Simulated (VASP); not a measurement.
# Cr (R-3m) in VASP: relaxation of cell and atoms with PBEsol

Aim: the relaxation of cell and atoms of Cr with PBEsol.

Everything below comes from runs of VASP 6.6.1. Logs are shortened: lines on timing, memory, paths and dates and some standing lists are left out, and cuts for length are marked.

### 1 The cell of the first run

Symmetry: R-3m, No. 166, trigonal system. The conventional cell has a = 2.457 Å, b = 2.457 Å, c = 6.593 Å, α = 90.00°, β = 90.00°, γ = 120.00°. Within 3.2 Å of Cr (site symmetry -3m) lie 12 Cr at 2.46 to 2.62 Å.

### 2 Relaxation of cell and atoms, PBEsol

INCAR reads:

```
PREC = Accurate ; ENCUT = 600
EDIFF = 1E-6 ; ISMEAR = 0
SIGMA = 0.1 ; LREAL = False
LASPH = True ; NELM = 60
ALGO = Fast ; ISIF = 3
LWAVE = False ; LCHARG = False
GGA = PS ; IBRION = 2
NSW = 65 ; EDIFFG = -0.01
```

KPOINTS reads:

```
regular mesh
0
Gamma
  21 21 7
```

POSCAR reads:

```
Cr
1.0
    2.4566663936      0.0000000000      0.0000000000
   -1.2283331968      2.1275355055      0.0000000000
    0.0000000000      0.0000000000      6.5927197425
Cr
3
Direct
    0.0000000000      0.0000000000      0.0000000000
    0.3333333333      0.6666666667      0.3333333333
    0.6666666667      0.3333333333      0.6666666667
```

Potentials or basis: VASP PAW PBE potentials, release 64 (Cr_pv).

On the command line:

```
$ cat potpaw_PBE.64/Cr_pv/POTCAR > POTCAR
$ mpirun -np 1 vasp_std > vasp.out
```

OUTCAR:

```text
PREC = Accurate
   ENCUT = 600
   EDIFF = 1E-6
   ISMEAR = 0
   LREAL = False
   LASPH = True
   NELM = 60
   ISIF = 3
   GGA = PS
   IBRION = 2
   NSW = 65
   EDIFFG = -0.01

 ion  position               nearest neighbor table
   1  0.000  0.000  0.000-   2 2.62   3 2.62   3 2.62   2 2.62   3 2.62   2 2.62
   2  0.333  0.667  0.333-   1 2.62   1 2.62   1 2.62   3 2.62   3 2.62   3 2.62
   3  0.667  0.333  0.667-   1 2.62   1 2.62   1 2.62   2 2.62   2 2.62   2 2.62

  LATTYP: Found a hexagonal cell.
 ALAT       =     2.4566663936
 C/A-ratio  =     2.6836039927

  Lattice vectors:

 A1 = (   2.4566663936,   0.0000000000,   0.0000000000)
 A2 = (  -1.2283331968,   2.1275355055,   0.0000000000)
 A3 = (   0.0000000000,   0.0000000000,   6.5927197425)

Analysis of symmetry for initial positions (statically):
=====================================================================
 Subroutine PRICEL returns following result:

  LATTYP: Found a trigonal (rhomboedric) cell.
 ALAT       =     2.6155429200
 COS(alpha) =     0.5588983605

  Lattice vectors:

 A1 = (   1.2283331967,  -0.7091785018,   2.1975732473)
 A2 = (  -0.0000000001,   1.4183570037,   2.1975732473)
 A3 = (  -1.2283331966,  -0.7091785020,   2.1975732479)

   3 primitive cells build up your supercell.

 Routine SETGRP: Setting up the symmetry group for a
 hexagonal supercell.

 Subroutine GETGRP returns: Found 12 space group operations
 (whereof 12 operations were pure point group operations)
 out of a pool of 24 trial point group operations.

The static configuration has the point symmetry D_3d.

Analysis of symmetry for dynamics (positions and initial velocities):
=====================================================================
 Subroutine PRICEL returns following result:

  LATTYP: Found a trigonal (rhomboedric) cell.
 ALAT       =     2.6155429200
 COS(alpha) =     0.5588983605

  Lattice vectors:

 A1 = (   1.2283331967,  -0.7091785018,   2.1975732473)
 A2 = (  -0.0000000001,   1.4183570037,   2.1975732473)
 A3 = (  -1.2283331966,  -0.7091785020,   2.1975732479)

   3 primitive cells build up your supercell.

 Routine SETGRP: Setting up the symmetry group for a
 hexagonal supercell.

 Subroutine GETGRP returns: Found 12 space group operations
 (whereof 12 operations were pure point group operations)
 out of a pool of 24 trial point group operations.

The dynamic configuration has the point symmetry D_3d.

 Subroutine INISYM returns: Found 12 space group operations
 (whereof 12 operations are pure point group operations),
 and found     3 'primitive' translations

----------------------------------------------------------------------------------------

                                     Primitive cell

  volume of cell :      11.4859

  direct lattice vectors                    reciprocal lattice vectors
     1.228333197 -0.709178502  2.197573247     0.407055676 -0.235013704  0.151682468
    -0.000000000  1.418357004  2.197573247     0.000000000  0.470027408  0.151682468
    -1.228333197 -0.709178502  2.197573248    -0.407055676 -0.235013704  0.151682468

  length of vectors
     2.615542920  2.615542920  2.615542921     0.493896078  0.493896078  0.493896078

  position of ions in fractional coordinates (direct lattice)
     0.000000000  0.000000000  0.000000000

  ion indices of the primitive-cell ions
   primitive index   ion index
                 1           1

----------------------------------------------------------------------------------------

 KPOINTS: regular mesh

Automatic generation of k-mesh.
 Grid dimensions read from file:
 generate k-points for:   21   21    7

 Generating k-lattice:

  Cartesian coordinates                     Fractional coordinates (reciprocal lattice)
     0.019383604  0.011191129  0.000000000     0.047619048  0.000000000  0.000000000
     0.000000000  0.022382258  0.000000000     0.000000000  0.047619048  0.000000000
     0.000000000  0.000000000  0.021668924     0.000000000  0.000000000  0.142857143

  Length of vectors
     0.022382258  0.022382258  0.021668924

  Shift w.r.t. Gamma in fractional coordinates (k-lattice)
     0.000000000  0.000000000  0.000000000

 Subroutine IBZKPT returns following result:
 ===========================================

 Found    303 irreducible k-points:

 Following reciprocal coordinates:
            Coordinates               Weight
  0.000000  0.000000  0.000000      1.000000
  0.047619  0.000000  0.000000      6.000000
  0.095238  0.000000  0.000000      6.000000
  0.142857  0.000000  0.000000      6.000000
  0.190476  0.000000  0.000000      6.000000
  0.238095  0.000000  0.000000      6.000000
[... 16 lines left out ...]
  0.142857  0.095238  0.000000     12.000000
  0.190476  0.095238  0.000000     12.000000
 [... further k-points ...]
   k-points           NKPTS =    303   k-points in BZ     NKDIM =    303   number of bands    NBANDS=     22
   number of dos      NEDOS =    301   number of ions     NIONS =      3
   total plane-waves  NPLWV =  21600
   dimension x,y,z NGX =    20 NGY =   20 NGZ =   54
   dimension x,y,z NGXF=    40 NGYF=   40 NGZF=  108
   ions per type =               3
   NGX,Y,Z   is equivalent  to a cutoff of  13.53, 13.53, 13.62 a.u.
   NGXF,Y,Z  is equivalent  to a cutoff of  27.07, 27.07, 27.23 a.u.
 SYSTEM =  unknown system
   PREC   = accura    normal or accurate (medium, high low for compatibility)
   ISTART =      0    job   : 0-new  1-cont  2-samecut
   ICHARG =      2    charge: 1-file 2-atom 10-const
   ISPIN  =      1    spin polarized calculation?
   LNONCOLLINEAR =      F non collinear calculations
   LSORBIT =      F    spin-orbit coupling
   LASPH  =      T    aspherical Exc in radial PAW
   ENCUT  =  600.0 eV  44.10 Ry    6.64 a.u.   4.91  4.91 13.17*2*pi/ulx,y,z
   NELM   =     60;   NELMIN=  2; NELMDL= -5     # of ELM steps
   EDIFF  = 0.1E-05   stopping-criterion for ELM
   LREAL  =      F    real-space projection
   EDIFFG = -.1E-01   stopping-criterion for IOM
   NSW    =     65    number of steps for IOM
   IBRION =      2    ionic relax: 0-MD 1-quasi-New 2-CG
   NFREE  =      1    steps in history (QN), initial steepest desc. (CG)
   ISIF   =      3    stress and relaxation
   ISYM   =      2    0-nonsym 1-usesym 2-fastsym
   POTIM  = 0.5000    time-step for ionic-motion
   TEBEG  =    0.0;   TEEND  =   0.0 temperature during run
   PSTRESS=    0.0 pullay stress
   NELECT =      36.0000    total number of electrons
   NUPDOWN=      -1.0000    fix difference up-down
   EMIN   =  10.00;   EMAX   =-10.00  energy-range for DOS
   EFERMI =   0.00;   METHOD = LEGACY
   ISMEAR =     0;   SIGMA  =   0.10  broadening in eV -4-tet -1-fermi 0-gaus
   EFERMI_NEDOS =   21; number of points for ismear=-14 and -15
   IALGO  =     68    algorithm
   IMIX   =      4    mixing-type and parameters
     AMIX     =   0.40;   BMIX     =  1.00
     AMIX_MAG =   1.60;   BMIX_MAG =  1.00
  volume/ion in A,a.u.               =      11.49        77.51
  Fermi-wavevector in a.u.,A,eV,Ry     =   1.661166  3.139149 37.544918  2.759474
  Thomas-Fermi vector in A             =   2.748277
   LORBIT       =      0    0 simple, 1 ext, 2 COOP (PROOUT), +10 PAW based schemes
   GGA     = PS    functional components
   LHFCALC =     F    Hartree Fock is set to
   AEXX    =    0.0000 exact exchange contribution
   IVDW    =     0    specifies the selected vdW correction
   LEPSILON=     F    determine dielectric tensor
   LRPA    =     F    only Hartree local field effects (RPA)
 conjugate gradient relaxation of ions
 non-spin polarized calculation
 RMM-DIIS sequential band-by-band and
 Gauss-broadening in eV      SIGMA  =   0.10
  energy-cutoff  :      600.00
  volume of cell :       34.46
 maximum number of plane-waves:      1179
   NGX =  9   NGY =  9   NGZ = 27

--------------------------------------- Ionic step        1  -------------------------------------------

 number of electron      36.0000006 magnetization

 Free energy of the ion-electron system (eV)
  ---------------------------------------------------
  ext. energy  EPLUGINS =         0.00000000
  ---------------------------------------------------
  free energy    TOTEN  =       -29.52197465 eV

  energy without entropy =      -29.50110546  energy(sigma->0) =      -29.51154005

------------------------ aborting loop because EDIFF is reached ----------------------------------------

  FORCE on cell =-STRESS in cart. coord.  units (eV):
  Direction    XX          YY          ZZ          XY          YZ          ZX
  --------------------------------------------------------------------------------------
  -------------------------------------------------------------------------------------
  Total        0.3417226      0.3417226     -0.9464325      0.0000000      0.0000000      0.0000000
  in kB       15.8890058     15.8890058    -44.0060730      0.0000000      0.0000000      0.0000000
  external PRESSURE =      -4.0760205 kB  Pullay stress =       0.0000000 kB

 VOLUME and BASIS-vectors are now :
 -----------------------------------------------------------------------------
  energy-cutoff  :      600.00
  volume of cell :       34.46
      direct lattice vectors                 reciprocal lattice vectors
     2.456666394  0.000000000  0.000000000     0.407055676  0.235013704  0.000000000
    -1.228333197  2.127535506  0.000000000     0.000000000  0.470027408  0.000000000
     0.000000000  0.000000000  6.592719742     0.000000000  0.000000000  0.151682468
[... 186 lines left out ...]
 POSITION                                       TOTAL-FORCE (eV/Angst)
 -----------------------------------------------------------------------------------
      1.23980      2.14740     -0.00000         0.000000     -0.000000      0.000000
     -0.00000      1.43160      2.15775         0.000000      0.000000      0.000000
      1.23980      0.71580      4.31549        -0.000000     -0.000000     -0.000000
 -----------------------------------------------------------------------------------
    total drift:                                0.000000      0.000000     -0.000000

  FREE ENERGIE OF THE ION-ELECTRON SYSTEM (eV)
  ---------------------------------------------------
  free  energy   TOTEN  =       -29.5326650247 eV

  energy  without entropy=      -29.5104415411  energy(sigma->0) =      -29.52155328

--------------------------------------- Ionic step        7  -------------------------------------------

 number of electron      35.9999989 magnetization

 Free energy of the ion-electron system (eV)
  ---------------------------------------------------
  ext. energy  EPLUGINS =         0.00000000
  ---------------------------------------------------
  free energy    TOTEN  =       -29.53303342 eV

  energy without entropy =      -29.51093095  energy(sigma->0) =      -29.52198218

 E-fermi :  10.7327     XC(G=0): -13.8700

 val. band max:       10.7321008835   @ k =  -0.0476   0.1429   0.1429
 cond. band min:      10.7334612797   @ k =   0.0000   0.0952   0.1429
 fundamental gap:      0.0013603962
 Fermi energy:        10.7326709435

 k-point     1 :       0.0000    0.0000    0.0000
  band No.  band energies     occupation
      1     -32.2074      2.00000
      2     -32.2074      2.00000
      3     -31.5837      2.00000
      4     -31.4787      2.00000
      5     -31.4787      2.00000
      6     -31.4787      2.00000
[... 14 lines left out ...]
     21      10.4424      1.99996
     22      12.1067      0.00000
[... 552 lines left out ...]
  band No.  band energies     occupation
      1     -32.1578      2.00000
      2     -32.1387      2.00000
      3     -31.8853      2.00000
      4     -31.8622      2.00000
      5     -31.8121      2.00000
      6     -31.6324      2.00000
[... 14 lines left out ...]
     21      11.6855      0.00000
     22      11.9993      0.00000

 [... further k-points ...]

------------------------ aborting loop because EDIFF is reached ----------------------------------------

  FORCE on cell =-STRESS in cart. coord.  units (eV):
  Direction    XX          YY          ZZ          XY          YZ          ZX
  --------------------------------------------------------------------------------------
  -------------------------------------------------------------------------------------
  Total        0.0247566      0.0247566      0.0051498      0.0000000      0.0000000      0.0000000
  in kB        1.1549556      1.1549556      0.2402505      0.0000000      0.0000000      0.0000000
  external PRESSURE =       0.8500539 kB  Pullay stress =       0.0000000 kB

 VOLUME and BASIS-vectors are now :
 -----------------------------------------------------------------------------
  energy-cutoff  :      600.00
  volume of cell :       34.34
      direct lattice vectors                 reciprocal lattice vectors
     2.475854188  0.000000000  0.000000000     0.403901007  0.233192355 -0.000000000
    -1.237927094  2.144152623 -0.000000000     0.000000000  0.466384710 -0.000000000
    -0.000000000  0.000000000  6.469266245     0.000000000  0.000000000  0.154577036

 POSITION                                       TOTAL-FORCE (eV/Angst)
 -----------------------------------------------------------------------------------
     -0.00000      0.00000      0.00000         0.000000      0.000000      0.000000
     -0.00000      1.42944      2.15642        -0.000000     -0.000000      0.000000
      1.23793      0.71472      4.31284         0.000000      0.000000     -0.000000
 -----------------------------------------------------------------------------------
    total drift:                               -0.000000      0.000000      0.000000

  FREE ENERGIE OF THE ION-ELECTRON SYSTEM (eV)
  ---------------------------------------------------
  free  energy   TOTEN  =       -29.5330334204 eV

  energy  without entropy=      -29.5109309466  energy(sigma->0) =      -29.52198218

 reached required accuracy - stopping structural energy minimisation
```

It took 12 min on 1 thread of Intel Xeon 6975P-C (Granite Rapids), shared host; peak memory 0.34 GiB.

What came out:

```
Free energy                           : -29.5330 eV
Relaxed volume                        : 11.45 Å³/atom
Relaxed cell                          : a = 2.476 Å, b = 2.476 Å, c = 6.469 Å, α = 90.00°, β = 90.00°, γ = 120.00°
Space group after relaxing (to 0.1 Å) : R-3m (No. 166)
Energy gained by relaxing             : 3.7 meV/atom
Ionic steps                           : 7
Pressure after relaxing               : 0.1 GPa
Band gap on the k mesh                : zero (bands 18 and 19 overlap by 1.13 eV)
```

Step by step:
```
step  energy change (eV)  largest force (eV/Å)  pressure (GPa)  volume (Å³)
   1              0.0000                0.0000           -0.41        34.46
   2             -0.0105                0.0000            0.38        34.31
   3             -0.0109                0.0000            0.56        34.27
   4             -0.0109                0.0000            0.67        34.26
   5             -0.0109                0.0000            0.55        34.27
   6             -0.0107                0.0000           -0.84        34.47
   7             -0.0111                0.0000            0.09        34.34
```

Final structure:
```
CELL_PARAMETERS angstrom
2.47585 0.00000 0.00000
-1.23793 2.14415 0.00000
0.00000 0.00000 6.46927
ATOMIC_POSITIONS crystal
Cr 0.00000 0.00000 0.00000
Cr 0.33333 0.66667 0.33333
Cr 0.66667 0.33333 0.66667
```

Caveat: the PAW data sets were made with another functional, which shifts forces and pressure a little; the run has no spin polarisation.
